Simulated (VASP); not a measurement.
# Ge (Cmmm) in VASP: single point with PBE

Aim: the single point of Ge with PBE.

Everything below comes from runs of VASP 6.6.1. Logs are shortened: lines on timing, memory, paths and dates and some standing lists are left out, and cuts for length are marked.

## (1) The cell of the first run

Symmetry: Cmmm, No. 65, orthorhombic system. The conventional cell has a = 3.923 Å, b = 9.887 Å, c = 3.861 Å, α = 90.00°, β = 90.00°, γ = 90.00°. Ge (site symmetry m2m) has 5 Ge at 2.50 to 3.40 Å within 3.5 Å. Within 3.4 Å of Ge (site symmetry mmm) lie 4 Ge at 2.57 Å.

## (2) Single point, PBE

INCAR

```
PREC = Accurate
ENCUT = 520
EDIFF = 1E-6
ISMEAR = 0
SIGMA = 0.1
LREAL = F
LASPH = T
NELM = 80
ALGO = Normal
ISIF = 2
LWAVE = F
LCHARG = F
GGA = PE
NBANDS = 28
```

KPOINTS

```
Automatic mesh
0
Gamma
  12 12 12
```

POSCAR

```
Ge
1.0
    1.9617371795     -4.9436501245      0.0000000000
    1.9617371795      4.9436501245      0.0000000000
    0.0000000000      0.0000000000      3.8613649738
Ge
3
Direct
    0.1719940614      0.8280059386      0.0000000000
    0.8280059386      0.1719940614      0.0000000000
    0.0000000000      0.0000000000      0.5000000000
```

Potentials or basis: VASP PAW PBE potentials, release 64 (Ge_d).

Started as:

```console
cat potpaw_PBE.64/Ge_d/POTCAR > POTCAR
mpirun -np 1 vasp_std > vasp.out
```

OUTCAR:

```text
PREC = Accurate
   ENCUT = 520
   EDIFF = 1E-6
   ISMEAR = 0
   LREAL = F
   LASPH = T
   NELM = 80
   ISIF = 2
   GGA = PE

 ion  position               nearest neighbor table
   1  0.172  0.828  0.000-   2 2.50   2 2.50   3 2.57   3 2.57
   2  0.828  0.172  0.000-   1 2.50   1 2.50   3 2.57   3 2.57
   3  0.000  0.000  0.500-   1 2.57   2 2.57   1 2.57   2 2.57

  LATTYP: Found a base centered orthorhombic cell.
 ALAT       =     3.9234743590
 B/A-ratio  =     2.5200369225
 C/A-ratio  =     0.9841697996

  Lattice vectors:

 A1 = (   1.9617371795,  -4.9436501245,   0.0000000000)
 A2 = (   1.9617371795,   4.9436501245,   0.0000000000)
 A3 = (   0.0000000000,   0.0000000000,   3.8613649738)

Analysis of symmetry for initial positions (statically):
=====================================================================
 Subroutine PRICEL returns:
 Original cell was already a primitive cell.

 Routine SETGRP: Setting up the symmetry group for a
 base centered orthorhombic supercell.

 Subroutine GETGRP returns: Found  8 space group operations
 (whereof  8 operations were pure point group operations)
 out of a pool of  8 trial point group operations.

The static configuration has the point symmetry D_2h.

Analysis of symmetry for dynamics (positions and initial velocities):
=====================================================================
 Subroutine PRICEL returns:
 Original cell was already a primitive cell.

 Routine SETGRP: Setting up the symmetry group for a
 base centered orthorhombic supercell.

 Subroutine GETGRP returns: Found  8 space group operations
 (whereof  8 operations were pure point group operations)
 out of a pool of  8 trial point group operations.

The dynamic configuration has the point symmetry D_2h.

 Subroutine INISYM returns: Found  8 space group operations
 (whereof  8 operations are pure point group operations),
 and found     1 'primitive' translations

----------------------------------------------------------------------------------------

                                     Primitive cell

  volume of cell :      74.8961

  direct lattice vectors                    reciprocal lattice vectors
     1.961737180 -4.943650125  0.000000000     0.254876140 -0.101139844  0.000000000
     1.961737180  4.943650125  0.000000000     0.254876140  0.101139844  0.000000000
     0.000000000  0.000000000  3.861364974     0.000000000  0.000000000  0.258975778

  length of vectors
     5.318654841  5.318654841  3.861364974     0.274209983  0.274209983  0.258975778

  position of ions in fractional coordinates (direct lattice)
     0.171994061  0.828005939  0.000000000
     0.828005939  0.171994061  0.000000000
     0.000000000  0.000000000  0.500000000

  ion indices of the primitive-cell ions
   primitive index   ion index
                 1           1
                 2           2
                 3           3

----------------------------------------------------------------------------------------

 KPOINTS: Automatic mesh

Automatic generation of k-mesh.
 Grid dimensions read from file:
 generate k-points for:   12   12   12

 Generating k-lattice:

  Cartesian coordinates                     Fractional coordinates (reciprocal lattice)
     0.021239678 -0.008428320  0.000000000     0.083333333  0.000000000  0.000000000
     0.021239678  0.008428320  0.000000000     0.000000000  0.083333333  0.000000000
     0.000000000  0.000000000  0.021581315     0.000000000  0.000000000  0.083333333

  Length of vectors
     0.022850832  0.022850832  0.021581315

  Shift w.r.t. Gamma in fractional coordinates (k-lattice)
     0.000000000  0.000000000  0.000000000

 Subroutine IBZKPT returns following result:
 ===========================================

 Found    301 irreducible k-points:

 Following reciprocal coordinates:
            Coordinates               Weight
  0.000000  0.000000  0.000000      1.000000
  0.083333  0.000000  0.000000      4.000000
  0.166667  0.000000  0.000000      4.000000
  0.250000 -0.000000  0.000000      4.000000
  0.333333 -0.000000  0.000000      4.000000
  0.416667 -0.000000  0.000000      4.000000
[... 16 lines left out ...]
  0.500000  0.166667  0.000000      4.000000
 -0.416667  0.166667  0.000000      4.000000
 [... further k-points ...]
   k-points           NKPTS =    301   k-points in BZ     NKDIM =    301   number of bands    NBANDS=     28
   number of dos      NEDOS =    301   number of ions     NIONS =      3
   total plane-waves  NPLWV =  48000
   dimension x,y,z NGX =    40 NGY =   40 NGZ =   30
   dimension x,y,z NGXF=    80 NGYF=   80 NGZF=   60
   ions per type =               3
   NGX,Y,Z   is equivalent  to a cutoff of  12.50, 12.50, 12.92 a.u.
   NGXF,Y,Z  is equivalent  to a cutoff of  25.01, 25.01, 25.83 a.u.
 SYSTEM =  unknown system
   PREC   = accura    normal or accurate (medium, high low for compatibility)
   ISTART =      0    job   : 0-new  1-cont  2-samecut
   ICHARG =      2    charge: 1-file 2-atom 10-const
   ISPIN  =      1    spin polarized calculation?
   LNONCOLLINEAR =      F non collinear calculations
   LSORBIT =      F    spin-orbit coupling
   LASPH  =      T    aspherical Exc in radial PAW
   ENCUT  =  520.0 eV  38.22 Ry    6.18 a.u.   9.89  9.89  7.18*2*pi/ulx,y,z
   NELM   =     80;   NELMIN=  2; NELMDL= -5     # of ELM steps
   EDIFF  = 0.1E-05   stopping-criterion for ELM
   LREAL  =      F    real-space projection
   EDIFFG = 0.1E-04   stopping-criterion for IOM
   NSW    =      0    number of steps for IOM
   IBRION =     -1    ionic relax: 0-MD 1-quasi-New 2-CG
   NFREE  =      0    steps in history (QN), initial steepest desc. (CG)
   ISIF   =      2    stress and relaxation
   ISYM   =      2    0-nonsym 1-usesym 2-fastsym
   POTIM  = 0.5000    time-step for ionic-motion
   TEBEG  =    0.0;   TEEND  =   0.0 temperature during run
   PSTRESS=    0.0 pullay stress
   NELECT =      42.0000    total number of electrons
   NUPDOWN=      -1.0000    fix difference up-down
   EMIN   =  10.00;   EMAX   =-10.00  energy-range for DOS
   EFERMI =   0.00;   METHOD = LEGACY
   ISMEAR =     0;   SIGMA  =   0.10  broadening in eV -4-tet -1-fermi 0-gaus
   EFERMI_NEDOS =   21; number of points for ismear=-14 and -15
   IALGO  =     38    algorithm
   IMIX   =      4    mixing-type and parameters
     AMIX     =   0.40;   BMIX     =  1.00
     AMIX_MAG =   1.60;   BMIX_MAG =  1.00
  volume/ion in A,a.u.               =      24.97       168.47
  Fermi-wavevector in a.u.,A,eV,Ry     =   1.350014  2.551156 24.797116  1.822537
  Thomas-Fermi vector in A             =   2.477553
   LORBIT       =      0    0 simple, 1 ext, 2 COOP (PROOUT), +10 PAW based schemes
   GGA     = PE    functional components
   LHFCALC =     F    Hartree Fock is set to
   AEXX    =    0.0000 exact exchange contribution
   IVDW    =     0    specifies the selected vdW correction
   LEPSILON=     F    determine dielectric tensor
   LRPA    =     F    only Hartree local field effects (RPA)
 non-spin polarized calculation
 Gauss-broadening in eV      SIGMA  =   0.10
  energy-cutoff  :      520.00
  volume of cell :       74.90
 maximum number of plane-waves:      2038
   NGX = 19   NGY = 19   NGZ = 15

 number of electron      42.0000006 magnetization

 Free energy of the ion-electron system (eV)
  ---------------------------------------------------
  ext. energy  EPLUGINS =         0.00000000
  ---------------------------------------------------
  free energy    TOTEN  =       -12.43153977 eV

  energy without entropy =      -12.42606035  energy(sigma->0) =      -12.42880006

 E-fermi :   3.8805     XC(G=0):  -9.5734

 val. band max:        3.8770096453   @ k =  -0.2500   0.0833   0.0000
 cond. band min:       3.8877606992   @ k =  -0.2500   0.0833   0.1667
 fundamental gap:      0.0107510540
 Fermi energy:         3.8805385163

 k-point     1 :       0.0000    0.0000    0.0000
  band No.  band energies     occupation
      1     -20.8202      2.00000
      2     -20.7881      2.00000
      3     -20.7647      2.00000
      4     -20.7405      2.00000
      5     -20.7271      2.00000
      6     -20.7008      2.00000
[... 20 lines left out ...]
     27       8.8391      0.00000
     28      10.4839      0.00000

 k-point     2 :       0.0833    0.0000    0.0000
  band No.  band energies     occupation
      1     -20.8210      2.00000
      2     -20.7876      2.00000
      3     -20.7637      2.00000
      4     -20.7408      2.00000
      5     -20.7276      2.00000
      6     -20.7013      2.00000
[... 20 lines left out ...]
     27       9.3520      0.00000
     28      10.5240      0.00000

 k-point     3 :       0.1667    0.0000    0.0000
  band No.  band energies     occupation
      1     -20.8231      2.00000
      2     -20.7864      2.00000
      3     -20.7604      2.00000
      4     -20.7413      2.00000
      5     -20.7287      2.00000
      6     -20.7023      2.00000
[... 20 lines left out ...]
     27      10.0697      0.00000
     28      10.8981      0.00000

 k-point     4 :       0.2500   -0.0000    0.0000
  band No.  band energies     occupation
      1     -20.8259      2.00000
      2     -20.7853      2.00000
      3     -20.7540      2.00000
      4     -20.7415      2.00000
      5     -20.7301      2.00000
      6     -20.7037      2.00000
[... 20 lines left out ...]
     27       9.8920      0.00000
     28      11.4080      0.00000

 k-point     5 :       0.3333   -0.0000    0.0000
  band No.  band energies     occupation
      1     -20.8286      2.00000
      2     -20.7845      2.00000
      3     -20.7454      2.00000
      4     -20.7405      2.00000
      5     -20.7311      2.00000
      6     -20.7059      2.00000
[... 20 lines left out ...]
     27      10.6765      0.00000
     28      11.3807      0.00000

 k-point     6 :       0.4167   -0.0000    0.0000
  band No.  band energies     occupation
      1     -20.8305      2.00000
      2     -20.7841      2.00000
      3     -20.7423      2.00000
      4     -20.7326      2.00000
      5     -20.7318      2.00000
      6     -20.7101      2.00000
[... 463 lines left out ...]
      5     -20.7341      2.00000
      6     -20.7010      2.00000
[... 20 lines left out ...]
     27      10.3303      0.00000
     28      12.2700      0.00000

 k-point    22 :       0.4167    0.1667    0.0000
  band No.  band energies     occupation
      1     -20.8323      2.00000
      2     -20.7842      2.00000
      3     -20.7420      2.00000
      4     -20.7343      2.00000
      5     -20.7280      2.00000
      6     -20.7106      2.00000
[... 20 lines left out ...]
     27      10.1892      0.00000
     28      12.2544      0.00000

 k-point    23 :       0.5000    0.1667    0.0000
  band No.  band energies     occupation
      1     -20.8326      2.00000
      2     -20.7850      2.00000
      3     -20.7436      2.00000
      4     -20.7340      2.00000
      5     -20.7283      2.00000
      6     -20.7181      2.00000
[... 20 lines left out ...]
     27      10.2679      0.00000
     28      12.1127      0.00000

 k-point    24 :      -0.4167    0.1667    0.0000
  band No.  band energies     occupation
      1     -20.8316      2.00000
      2     -20.7854      2.00000
      3     -20.7461      2.00000
      4     -20.7400      2.00000
      5     -20.7332      2.00000
      6     -20.7143      2.00000
[... 20 lines left out ...]
     27      10.5127      0.00000
     28      11.7016      0.00000

 [... further k-points ...]

------------------------ aborting loop because EDIFF is reached ----------------------------------------

  FORCE on cell =-STRESS in cart. coord.  units (eV):
  Direction    XX          YY          ZZ          XY          YZ          ZX
  --------------------------------------------------------------------------------------
  -------------------------------------------------------------------------------------
  Total       -0.0268596     -0.0147233     -0.0051307     -0.0000000      0.0000000      0.0000000
  in kB       -0.5745808     -0.3149596     -0.1097557     -0.0000000      0.0000000      0.0000000
  external PRESSURE =      -0.3330987 kB  Pullay stress =       0.0000000 kB

 VOLUME and BASIS-vectors are now :
 -----------------------------------------------------------------------------
  energy-cutoff  :      520.00
  volume of cell :       74.90
      direct lattice vectors                 reciprocal lattice vectors
     1.961737180 -4.943650125  0.000000000     0.254876140 -0.101139844  0.000000000
     1.961737180  4.943650125  0.000000000     0.254876140  0.101139844  0.000000000
     0.000000000  0.000000000  3.861364974     0.000000000  0.000000000  0.258975778

 POSITION                                       TOTAL-FORCE (eV/Angst)
 -----------------------------------------------------------------------------------
      1.96174      3.24309      0.00000         0.000000     -0.003238      0.000000
      1.96174     -3.24309      0.00000         0.000000      0.003238     -0.000000
      0.00000      0.00000      1.93068        -0.000000      0.000000     -0.000000
 -----------------------------------------------------------------------------------
    total drift:                               -0.000000     -0.000000      0.000000

  FREE ENERGIE OF THE ION-ELECTRON SYSTEM (eV)
  ---------------------------------------------------
  free  energy   TOTEN  =       -12.4315397695 eV

  energy  without entropy=      -12.4260603472  energy(sigma->0) =      -12.42880006
```

Wall time 7.9 min (1 thread of Intel Xeon 8481C, shared host); peak memory 0.56 GiB.

What came out:

| Quantity | Value |
| --- | --- |
| Free energy | -12.4315 eV |
| Pressure | 0.0 GPa |
| Largest force | 0.003 eV/Å |
| Band gap on the k mesh | zero (bands 21 and 22 overlap by 2.81 eV) |

Forces on the atoms (eV/Å):
```
Ge   0.000 -0.003  0.000
Ge   0.000  0.003  0.000
Ge   0.000  0.000  0.000
```
